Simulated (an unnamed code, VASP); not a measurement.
**One calculation of TaAs, two programs**

Contents of INCAR:

```
ALGO = Normal ; EDIFF = 1E-6
ENCUT = 500 ; GGA_COMPAT = False
ISIF = 2 ; ISMEAR = 0
LASPH = True ; LCHARG = False
LREAL = False ; LWAVE = False
NBANDS = 15 ; NELM = 120
PREC = Accurate ; SIGMA = 0.05
```

KPOINTS

```
k-points
0
Gamma
  12 12 12
```

Contents of POSCAR:

```
TaAs
1.0
    0.0000000000      2.6328750318      2.6328750318
    2.6328750318      0.0000000000      2.6328750318
    2.6328750318      2.6328750318      0.0000000000
Ta As
1 1
Direct
    0.5000000000      0.5000000000      0.5000000000
    0.0000000000      0.0000000000      0.0000000000
```

Input for the unnamed code:

```yaml
crystal:
  lattice:
    - [0.0, 2.6328750318, 2.6328750318]
    - [2.6328750318, 0.0, 2.6328750318]
    - [2.6328750318, 2.6328750318, 0.0]
  atoms:
    - { symbol: Ta, position: [0.5, 0.5, 0.5] }
    - { symbol: As, position: [0.0, 0.0, 0.0] }
basis:
  ecutwfc: 420
  ecutrho_ratio: 4
kpoints:
  mp_grid: { grid: [12, 12, 12] }
hamiltonian:
  xc: lda
scf:
  occupations: { method: gaussian, width: 0.05 }
output:
  forces: true
  stress: true
  eigenvalues: true
  populations: true
```

Alike in both runs: task single point; functional LDA; k mesh 12 × 12 × 12; occupations gaussian, width 0.05 eV; no spin polarisation.

|  | VASP | unnamed code |
| --- | --- | --- |
| version | VASP 6.6.1 | unnamed code |
| potentials or method | VASP PAW LDA potentials, release 64 (Ta_pv, As) | scalar-relativistic, plane waves, PAW |
| plane-wave cutoff (eV) | 500 | 420 |
| valence electrons in the cell | 16 | 28 |

The unnamed code gave:

```
gap on the k mesh at the Fermi level (eV) : none
pressure (GPa)                            : -8.8
```

Estimate VASP's values.

gap on the k mesh at the Fermi level (eV): none; pressure (GPa): -8.0.

LDA's correlation is that of Perdew and Zunger in VASP and of Perdew and Wang (1992) in the unnamed code. A gap of «none» marks a metal or a gap that the smearing closes. VASP's potentials hold 16 valence electrons a cell and the unnamed code's 28, so a difference there can come from the potentials and not from the codes.

Spin-orbit coupling is off throughout.

How long it took:

|  | unnamed code | VASP |
| --- | --- | --- |
| wall time | 2.4 s | not given |
| run on | 2 threads | 1 core |
| processor | Arm Neoverse V2 | Intel Xeon 8259CL |
| launch command | `dft run input.yaml --threads 2 --pin off --max-ram 2662MiB --backend cpu --events-out ev --progress --plain --runs-dir out` | `mpirun -np 1 vasp_std > vasp.out` |

Each run was timed once on a host shared with other jobs, which can slow it. A time includes anything else that the run computed. The unnamed code was a development build. These times show the scale of the cost.
